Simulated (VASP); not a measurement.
# InSb in VASP: a series of runs

InSb is run at these levels: PBE+D3(BJ); tasks: single point.

Program: VASP 6.6.1. These are calculated values, not measurements. Logs are shortened: lines on timing, memory, paths and dates and some standing lists are left out, and cuts for length are marked.

## 1. The cell of the first run

The cell holds a slab with vacuum, 4 atoms: a = 4.645 Å, b = 4.645 Å, c = 19.049 Å, α = 90.00°, β = 90.00°, γ = 120.00°.

## 2. Single point, PBE+D3(BJ) (layers slid over each other)

Contents of INCAR:

```
  PREC = Accurate
  ENCUT = 400
  EDIFF = 1E-6
  ISMEAR = 0
  SIGMA = 0.05
  LREAL = F
  LASPH = T
  NELM = 120
  ALGO = Normal
  ISIF = 2
  LWAVE = F
  LCHARG = T
  LDIPOL = T
  IDIPOL = 3
  DIPOL = 0.5 0.5 0.376
  GGA = PE
  IVDW = 12
  LELF = T
  LVHAR = T
  LVACPOTAV = T
  NBANDS = 26
  GGA_COMPAT = F
  NELMDL = -8
```

Contents of KPOINTS:

```
Automatic mesh
0
Gamma
  6 6 1
```

Contents of POSCAR:

```
InSb
1.0
    4.6453219063      0.0000000000      0.0000000000
   -2.3226609532      4.0229667796      0.0000000000
    0.0000000000      0.0000000000     19.0491162848
In Sb
2 2
Direct
    0.3333333333      0.6666666667      0.2768925374
    0.3333333333      0.6666666667      0.5154630870
    0.6666666667      0.3333333333      0.2362314310
    0.6666666667      0.3333333333      0.4748019807
```

Potentials or basis: VASP PAW PBE potentials, release 64 (In_d, Sb).

Run with:

```console
$ cat potpaw_PBE.64/In_d/POTCAR potpaw_PBE.64/Sb/POTCAR > POTCAR
$ mpirun -np 1 vasp_std > vasp.out
```

OUTCAR:

```text
PREC = Accurate
   ENCUT = 400
   EDIFF = 1E-6
   ISMEAR = 0
   LREAL = F
   LASPH = T
   NELM = 120
   ISIF = 2
   GGA = PE
   IVDW = 12
   NELMDL = -8
 IVDW          = 12

 ion  position               nearest neighbor table
   1  0.333  0.667  0.277-   3 2.79   3 2.79   3 2.79
   2  0.333  0.667  0.515-   4 2.79   4 2.79   4 2.79
   3  0.667  0.333  0.236-   1 2.79   1 2.79   1 2.79
   4  0.667  0.333  0.475-   2 2.79   2 2.79   2 2.79

  LATTYP: Found a hexagonal cell.
 ALAT       =     4.6453219063
 C/A-ratio  =     4.1007096320

  Lattice vectors:

 A1 = (   4.6453219063,   0.0000000000,   0.0000000000)
 A2 = (  -2.3226609532,   4.0229667796,   0.0000000000)
 A3 = (   0.0000000000,   0.0000000000,  19.0491162848)

Analysis of symmetry for initial positions (statically):
=====================================================================
 Subroutine PRICEL returns:
 Original cell was already a primitive cell.

 Routine SETGRP: Setting up the symmetry group for a
 hexagonal supercell.

 Subroutine GETGRP returns: Found  6 space group operations
 (whereof  6 operations were pure point group operations)
 out of a pool of 24 trial point group operations.

The static configuration has the point symmetry C_3v.

Analysis of symmetry for dynamics (positions and initial velocities):
=====================================================================
 Subroutine PRICEL returns:
 Original cell was already a primitive cell.

 Routine SETGRP: Setting up the symmetry group for a
 hexagonal supercell.

 Subroutine GETGRP returns: Found  6 space group operations
 (whereof  6 operations were pure point group operations)
 out of a pool of 24 trial point group operations.

The dynamic configuration has the point symmetry C_3v.

 Subroutine INISYM returns: Found  6 space group operations
 (whereof  6 operations are pure point group operations),
 and found     1 'primitive' translations

----------------------------------------------------------------------------------------

                                     Primitive cell

  volume of cell :     355.9894

  direct lattice vectors                    reciprocal lattice vectors
     4.645321906  0.000000000  0.000000000     0.215270334  0.124286385  0.000000000
    -2.322660953  4.022966780  0.000000000     0.000000000  0.248572771  0.000000000
     0.000000000  0.000000000 19.049116285     0.000000000  0.000000000  0.052495874
[... 71 lines left out ...]
   LREAL  =      F    real-space projection
   EDIFFG = 0.1E-04   stopping-criterion for IOM
   NSW    =      0    number of steps for IOM
   IBRION =     -1    ionic relax: 0-MD 1-quasi-New 2-CG
   NFREE  =      0    steps in history (QN), initial steepest desc. (CG)
   ISIF   =      2    stress and relaxation
   ISYM   =      2    0-nonsym 1-usesym 2-fastsym
   POTIM  = 0.5000    time-step for ionic-motion
   TEBEG  =    0.0;   TEEND  =   0.0 temperature during run
   PSTRESS=    0.0 pullay stress
   NELECT =      36.0000    total number of electrons
   NUPDOWN=      -1.0000    fix difference up-down
   EMIN   =  10.00;   EMAX   =-10.00  energy-range for DOS
   EFERMI =   0.00;   METHOD = LEGACY
   ISMEAR =     0;   SIGMA  =   0.05  broadening in eV -4-tet -1-fermi 0-gaus
   EFERMI_NEDOS =   21; number of points for ismear=-14 and -15
   IALGO  =     38    algorithm
   IMIX   =      4    mixing-type and parameters
     AMIX     =   0.40;   BMIX     =  1.00
     AMIX_MAG =   1.60;   BMIX_MAG =  1.00
  volume/ion in A,a.u.               =      89.00       600.58
  Fermi-wavevector in a.u.,A,eV,Ry     =   0.762717  1.441326  7.915011  0.581737
  Thomas-Fermi vector in A             =   1.862240
   LORBIT       =      0    0 simple, 1 ext, 2 COOP (PROOUT), +10 PAW based schemes
   GGA     = PE    functional components
   LHFCALC =     F    Hartree Fock is set to
   AEXX    =    0.0000 exact exchange contribution
   IVDW    =    12    specifies the selected vdW correction
   LEPSILON=     F    determine dielectric tensor
   LRPA    =     F    only Hartree local field effects (RPA)
 non-spin polarized calculation
 Gauss-broadening in eV      SIGMA  =   0.05
  energy-cutoff  :      400.00
  volume of cell :      355.99
 maximum number of plane-waves:      6493
   NGX = 15   NGY = 15   NGZ = 63

 number of electron      36.0000025 magnetization

 dipolmoment           0.000000      0.000000     -0.113788 electrons x Angstroem

 Free energy of the ion-electron system (eV)
  ---------------------------------------------------
  ext. energy  EPLUGINS =         0.00000000
  ---------------------------------------------------
  free energy    TOTEN  =       -12.32856641 eV

  energy without entropy =      -12.32768906  energy(sigma->0) =      -12.32812773

 E-fermi :  -0.7369     XC(G=0):  -4.1573

 val. band max:       -0.7914434873   @ k =   0.3333   0.3333   0.0000
 cond. band min:      -0.6959265918   @ k =   0.0000   0.0000   0.0000
 fundamental gap:      0.0955168954
 Fermi energy:        -0.7369276920

 k-point     1 :       0.0000    0.0000    0.0000
  band No.  band energies     occupation
      1     -15.6449      2.00000
      2     -15.5823      2.00000
      3     -15.5823      2.00000
      4     -15.5103      2.00000
      5     -15.5103      2.00000
      6     -15.2426      2.00000
[... 192 lines left out ...]
     25       4.2102      0.00000
     26       5.0267      0.00000

------------------------ aborting loop because EDIFF is reached ----------------------------------------

 Edisp (eV)   -0.78357

 E8    (eV) :    -0.3882

  FORCE on cell =-STRESS in cart. coord.  units (eV):
  Direction    XX          YY          ZZ          XY          YZ          ZX
  --------------------------------------------------------------------------------------
  -------------------------------------------------------------------------------------
  Total      -0.10977    -0.10977     0.11400     0.00000     0.00000     0.00000
  in kB      -0.49403    -0.49403     0.51306     0.00000     0.00000     0.00000
  external pressure =       -0.16 kB  Pullay stress =        0.00 kB

 VOLUME and BASIS-vectors are now :
 -----------------------------------------------------------------------------
  energy-cutoff  :      400.00
  volume of cell :      355.99
      direct lattice vectors                 reciprocal lattice vectors
     4.645321906  0.000000000  0.000000000     0.215270334  0.124286385  0.000000000
    -2.322660953  4.022966780  0.000000000     0.000000000  0.248572771  0.000000000
     0.000000000  0.000000000 19.049116285     0.000000000  0.000000000  0.052495874

 POSITION                                       TOTAL-FORCE (eV/Angst)
 -----------------------------------------------------------------------------------
     -0.00000      2.68198      5.27456         0.000000     -0.000000      0.069298
     -0.00000      2.68198      9.81912        -0.000000      0.000000      0.093054
      2.32266      1.34099      4.50000         0.000000     -0.000000     -0.077564
      2.32266      1.34099      9.04456         0.000000     -0.000000     -0.084788
 -----------------------------------------------------------------------------------
    total drift:                                0.000001     -0.000000      0.001966

  FREE ENERGIE OF THE ION-ELECTRON SYSTEM (eV)
  ---------------------------------------------------
  free  energy   TOTEN  =       -13.1121340972 eV

  energy  without entropy=      -13.1112567484  energy(sigma->0) =      -13.11169542

 vacuum level on the upper side and lower side of the slab         3.065         4.167
```

stdout:

```text
POSCAR found type information on POSCAR InSb
 POSCAR found :  2 types and       4 ions
 scaLAPACK will be used
 LDA part: xc-table for (Slater+PW92), standard interpolation
 POSCAR, INCAR and KPOINTS ok, starting setup
 FFT: planning ... GRIDC
 FFT: planning ... GRID_SOFT
 FFT: planning ... GRID
 WAVECAR not read
 entering main loop
 -----------------------------------------------------------------------------
|                                                                             |
|           W    W    AA    RRRRR   N    N  II  N    N   GGGG   !!!           |
|           W    W   A  A   R    R  NN   N  II  NN   N  G    G  !!!           |
|           W    W  A    A  R    R  N N  N  II  N N  N  G       !!!           |
|           W WW W  AAAAAA  RRRRR   N  N N  II  N  N N  G  GGG   !            |
|           WW  WW  A    A  R   R   N   NN  II  N   NN  G    G                |
|           W    W  A    A  R    R  N    N  II  N    N   GGGG   !!!           |
|                                                                             |
|     Did not find any points to average over, which means that no vacuum     |
|     field-free region was found. Please increase the size of  your cell     |
|     in the dimension of the dipole correction to obtain accurate            |
|     workfunction values.                                                    |
|                                                                             |
 -----------------------------------------------------------------------------
```

Wall time 3.2 min (1 thread of Intel Xeon 8259CL, shared host); peak memory 0.34 GiB.

What came out:

| Quantity | Value |
| --- | --- |
| Free energy | -13.1121 eV |
| Largest force | 0.093 eV/Å |
| Band gap on the k mesh | 0.10 eV (least direct gap 0.28 eV) |
| Dispersion energy per atom | -0.196 eV |

Forces on the atoms (eV/Å):
```
In   0.000  0.000  0.069
In   0.000  0.000  0.093
Sb   0.000  0.000 -0.078
Sb   0.000  0.000 -0.085
```

Caveat: the cell differs from its parent crystal (layers slid over each other); spin-orbit coupling is left out, which moves the levels of the heavy elements.

## 3. Single point, PBE+D3(BJ) (layers slid over each other)

INCAR: that of step 2 with these lines changed.

```diff
@@ -11,11 +11,8 @@
   LWAVE = F
-  LCHARG = T
+  LCHARG = F
   LDIPOL = T
   IDIPOL = 3
-  DIPOL = 0.5 0.5 0.376
+  DIPOL = 0.5 0.5 0.390
   GGA = PE
   IVDW = 12
-  LELF = T
-  LVHAR = T
-  LVACPOTAV = T
   NBANDS = 26
```

KPOINTS is that of step 2.

Contents of POSCAR:

```
InSb
1.0
    4.6453219063      0.0000000000      0.0000000000
   -2.3226609532      4.0229667796      0.0000000000
    0.0000000000      0.0000000000     19.0491162848
In Sb
2 2
Direct
    0.3333333333      0.6666666667      0.2768925374
    0.3333333333      0.6666666667      0.5432859000
    0.6666666667      0.3333333333      0.2362314310
    0.6666666667      0.3333333333      0.5026247937
```

Potentials or basis: VASP PAW PBE potentials, release 64 (In_d, Sb).

Run with:

```console
$ cat potpaw_PBE.64/In_d/POTCAR potpaw_PBE.64/Sb/POTCAR > POTCAR
$ mpirun -np 1 vasp_std > vasp.out
```

Wall time 3.1 min (1 thread of Intel Xeon 8259CL, shared host); peak memory 0.34 GiB.

The run converged. Its results:

```yaml
Free_energy: -13.0893 eV
Largest_force: 0.101 eV/Å
Band_gap_on_the_k_mesh: 0.15 eV (least direct gap 0.16 eV)
Dispersion_energy_per_atom: -0.181 eV
```

Forces on the atoms (eV/Å):
```
In   0.000  0.000  0.079
In   0.000  0.000  0.027
Sb   0.000  0.000 -0.005
Sb   0.000  0.000 -0.101
```

Levels at points of the mesh, in eV from the valence-band top:
| k point | band 16 | band 17 | band 18 | band 19 | band 20 | band 21 |
| --- | --- | --- | --- | --- | --- | --- |
| (0.00, 0.00, 0.00) | -0.59 | -0.01 | -0.01 | 0.15 | 0.73 | 2.22 |
| (0.50, 0.00, 0.00) | -1.21 | -1.17 | -0.46 | 0.62 | 1.25 | 1.79 |

Caveat: the cell differs from its parent crystal (layers slid over each other); spin-orbit coupling is left out, which moves the levels of the heavy elements.

## 4. Single point, PBE+D3(BJ) (layers slid over each other)

Contents of INCAR:

```
SYSTEM = InSb
  PREC = Accurate
  ENCUT = 400
  EDIFF = 1E-6
  ISMEAR = 0
  SIGMA = 0.05
  LREAL = .False.
  LASPH = .True.
  NELM = 120
  ALGO = Normal
  ISIF = 2
  LWAVE = .False.
  LCHARG = .False.
  LDIPOL = .True.
  IDIPOL = 3
  DIPOL = 0.5 0.5 0.416
  GGA = PE
  IVDW = 12
  NBANDS = 26
  GGA_COMPAT = .False.
  NELMDL = -8
```

Contents of KPOINTS:

```
Automatic mesh
0
Gamma
  6 6 1
  0 0 0
```

Contents of POSCAR:

```
InSb
1.0
    4.6453219063      0.0000000000      0.0000000000
   -2.3226609532      4.0229667796      0.0000000000
    0.0000000000      0.0000000000     19.0491162848
In Sb
2 2
Direct
    0.3333333333      0.6666666667      0.2768925374
    0.3333333333      0.6666666667      0.5957817736
    0.6666666667      0.3333333333      0.2362314310
    0.6666666667      0.3333333333      0.5551206672
```

Potentials or basis: VASP PAW PBE potentials, release 64 (In_d, Sb).

Run with:

```console
$ cat potpaw_PBE.64/In_d/POTCAR potpaw_PBE.64/Sb/POTCAR > POTCAR
$ mpirun -np 1 vasp_std > vasp.out
```

OUTCAR:

```text
SYSTEM = InSb
   PREC = Accurate
   ENCUT = 400
   EDIFF = 1E-6
   ISMEAR = 0
   LREAL = .False.
   LASPH = .True.
   NELM = 120
   ISIF = 2
   GGA = PE
   IVDW = 12
   NELMDL = -8
 IVDW          = 12

 ion  position               nearest neighbor table
   1  0.333  0.667  0.277-   3 2.79   3 2.79   3 2.79
   2  0.333  0.667  0.596-   4 2.79   4 2.79   4 2.79
   3  0.667  0.333  0.236-   1 2.79   1 2.79   1 2.79
   4  0.667  0.333  0.555-   2 2.79   2 2.79   2 2.79

[... 391 lines left out ...]
  Direction    XX          YY          ZZ          XY          YZ          ZX
  --------------------------------------------------------------------------------------
  -------------------------------------------------------------------------------------
  Total      -0.09808    -0.09808    -0.36122     0.00000     0.00000    -0.00000
  in kB      -0.44140    -0.44140    -1.62574     0.00000     0.00000    -0.00000
  external pressure =       -0.84 kB  Pullay stress =        0.00 kB

 VOLUME and BASIS-vectors are now :
 -----------------------------------------------------------------------------
  energy-cutoff  :      400.00
  volume of cell :      355.99
      direct lattice vectors                 reciprocal lattice vectors
     4.645321906  0.000000000  0.000000000     0.215270334  0.124286385  0.000000000
    -2.322660953  4.022966780  0.000000000     0.000000000  0.248572771  0.000000000
     0.000000000  0.000000000 19.049116285     0.000000000  0.000000000  0.052495874

 POSITION                                       TOTAL-FORCE (eV/Angst)
 -----------------------------------------------------------------------------------
     -0.00000      2.68198      5.27456         0.000000      0.000000      0.059501
     -0.00000      2.68198     11.34912        -0.000000      0.000000     -0.002340
      2.32266      1.34099      4.50000         0.000000      0.000000     -0.001130
      2.32266      1.34099     10.57456         0.000000      0.000000     -0.056031
 -----------------------------------------------------------------------------------
    total drift:                                0.000001     -0.000000      0.000110

  FREE ENERGIE OF THE ION-ELECTRON SYSTEM (eV)
  ---------------------------------------------------
  free  energy   TOTEN  =       -13.0174208622 eV

  energy  without entropy=      -13.0170212975  energy(sigma->0) =      -13.01722108

 vacuum level on the upper side and lower side of the slab         2.754         4.076
```

OSZICAR:

```text
N       E                     dE             d eps       ncg     rms          rms(c)
DAV:   1     0.227027931638E+03    0.22703E+03   -0.12480E+04   420   0.899E+02
DAV:   2     0.539405881556E+01   -0.22163E+03   -0.21696E+03   424   0.255E+02
DAV:   3    -0.122364342892E+02   -0.17630E+02   -0.17569E+02   460   0.973E+01
[... 15 lines left out ...]
DAV:  19    -0.123687992386E+02   -0.94879E-04   -0.52659E-06   348   0.153E-02    0.327E-03
DAV:  20    -0.123688413858E+02   -0.42147E-04   -0.14163E-06   346   0.709E-03    0.143E-03
DAV:  21    -0.123688670513E+02   -0.25666E-04   -0.13856E-06   320   0.414E-03    0.144E-03
DAV:  22    -0.123688698613E+02   -0.28100E-05   -0.17063E-07   330   0.190E-03    0.556E-04
DAV:  23    -0.123688705102E+02   -0.64891E-06   -0.65718E-08   292   0.181E-03
   1 F= -.13017421E+02 E0= -.13017221E+02  d E =-.399565E-03
```

It took 3.2 min on 1 thread of Intel Xeon 8259CL, shared host; peak memory 0.34 GiB.

What came out:

| Item | Value |
| --- | --- |
| Free energy | -13.0174 eV |
| Largest force | 0.060 eV/Å |
| Band gap on the k mesh | 0.13 eV |
| Dispersion energy per atom | -0.162 eV |

Forces on the atoms (eV/Å):
```
In   0.000  0.000  0.060
In   0.000  0.000 -0.002
Sb   0.000  0.000 -0.001
Sb   0.000  0.000 -0.056
```

Caveat: the cell differs from its parent crystal (layers slid over each other); spin-orbit coupling is left out, which moves the levels of the heavy elements.

## 5. Summary

```csv
cell,gap on the mesh (eV),largest force (eV/Å)
"as given, atomic positions A",0.10,0.09
"as given, atomic positions B",0.15,0.10
"as given, atomic positions C",0.13,0.06
```

Alike in all rows: task single point; level PBE+D3(BJ); potentials or basis VASP PAW PBE potentials, release 64 (In_d, Sb); no spin polarisation; k mesh 6 × 6 × 1; cutoff (eV) 400; smearing gaussian 0.05 eV.

Caveats: spin-orbit coupling is left out, which moves the levels of the heavy elements.

Absolute energies hang on the potentials; compare differences alone.
